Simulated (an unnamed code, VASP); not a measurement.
## Nb2GaP3: VASP beside the unnamed code

Contents of INCAR:

```
PREC = Accurate
ENCUT = 600
EDIFF = 1E-6
ISMEAR = 0
SIGMA = 0.1
LREAL = F
LASPH = T
NELM = 60
ALGO = Normal
ISIF = 3
LWAVE = F
LCHARG = F
GGA = PE
IBRION = 2
NSW = 90
EDIFFG = -0.04
```

The input KPOINTS:

```
regular mesh
0
Gamma
  4 4 4
```

POSCAR

```
Nb2GaP3
1.0
    4.0772667100      0.0000000000      0.0000000000
    0.0000000000      4.0772667100      0.0000000000
    0.0000000000      0.0000000000      7.2513435400
Nb Ga P
2 1 3
Direct
    0.0000000000      0.5000000000      0.0000000000
    0.5000000000      0.0000000000      0.0000000000
    0.5000000000      0.5000000000      0.0000000000
    0.0000000000      0.0000000000      0.6604447500
    0.0000000000      0.0000000000      0.3395552500
    0.0000000000      0.0000000000      0.0000000000
```

Input for the unnamed code:

```yaml
crystal:
  lattice:
    - [4.07726671, 0.0, 0.0]
    - [0.0, 4.07726671, 0.0]
    - [0.0, 0.0, 7.25134354]
  atoms:
    - { symbol: Nb, position: [0.0, 0.5, 0.0] }
    - { symbol: Nb, position: [0.5, 0.0, 0.0] }
    - { symbol: Ga, position: [0.5, 0.5, 0.0] }
    - { symbol: P, position: [0.0, 0.0, 0.66044475] }
    - { symbol: P, position: [0.0, 0.0, 0.33955525] }
    - { symbol: P, position: [0.0, 0.0, 0.0] }
basis:
  ecutwfc: 420
kpoints:
  mp_grid: { grid: [4, 4, 4] }
hamiltonian:
  xc: pbe
scf:
  occupations: { method: gaussian, width: 0.1 }
  lower_state_search: "off"
output:
  forces: true
  stress: true
  eigenvalues: true
relax:
  adjacent_minimum: "off"
  f_tol: 0.04
  max_steps: 70
  cell: { stress_tol: 0.4 }
```

Alike in both runs: task relaxation of cell and atoms; functional PBE; k mesh 4 × 4 × 4; occupations gaussian, width 0.1 eV; no spin polarisation.

|  | VASP | unnamed code |
| --- | --- | --- |
| version | VASP 6.6.1 | unnamed code |
| potentials or method | VASP PAW PBE potentials, release 64 (Nb_sv, Ga_d, P), cutoff 600 eV | scalar-relativistic, plane waves, PAW |
| valence electrons in the cell | 54 | 54 |

|  | VASP | unnamed code | unnamed code less VASP |
| --- | --- | --- | --- |
| gap on the k mesh at the Fermi level, each at its own relaxed structure (eV) | none | none | - |
| relaxed volume (Å³/atom) | 27.35 | 27.33 | -0.019 |
| relaxed length of the cell vector where the two differ most in proportion (Å) | 6.716 | 6.712 | -0.0036 |

A gap of «none» marks a metal or a gap that the smearing closes.

The k mesh is coarse, so the values compare programs but aren't converged. Noted on VASP's run: the volume moved by over 15 %.

Run times:

- unnamed code: 76 s of wall time on 1 thread of an Arm Neoverse V1, started by `dft run input.yaml --threads 1 --pin off --max-ram 2560MiB --backend cpu --events-out ev --progress --plain --runs-dir out`.

Each time is that of a single run on a shared host, so it is rough. The unnamed code's time covers its whole relaxation, of 12 steps. The unnamed code was a development build.
